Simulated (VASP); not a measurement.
YN:

```xyz
2
Lattice="3.3547 0.0000 0.0000 -1.6774 2.9053 0.0000 0.0000 0.0000 3.0529" Properties=species:S:1:pos:R:3 pbc="T T T"
Y     0.0000    0.0000    0.0000
N     1.6774    0.9684    1.5264
```

Base run:

| Item | Value |
| --- | --- |
| Program | VASP 6.6.1 |
| Functional | LDA |
| Potentials or basis | VASP PAW LDA potentials, release 64 (Y_sv, N) |
| Cutoff | 600 eV |
| k mesh | 12 × 12 × 10 |
| Occupations | gaussian, width 0.05 eV |
| Spin | no spin polarisation |

Its results: band gap on the k mesh 0.02 eV; pressure -8.3 GPa.

**Question.** The run is repeated on the same cell with these changes: functional from LDA to PBEsol; potentials or basis from VASP PAW LDA potentials, release 64 (Y_sv, N) to VASP PAW PBE potentials, release 64 (Y_sv, N). What comes out?

**Answer.** Band gap on the k mesh 0.01 eV; pressure -4.9 GPa.

Caveats: the cell stands under tension; semilocal functionals underestimate gaps, and a narrow one can read as zero; the PAW data sets were made with another functional, which shifts forces and pressure a little (at least some runs).

A k mesh can miss the band edges.

Wall times with 2 atoms in the input: LDA single point, 26 s; PBEsol single point, 29 s. They ran on one MPI rank of Intel Xeon Platinum 8488C (Sapphire Rapids). Launch command: `mpirun -np 1 vasp_std > vasp.out`. Each time covers all that its run computed. The hosts were shared, so the times are rough.
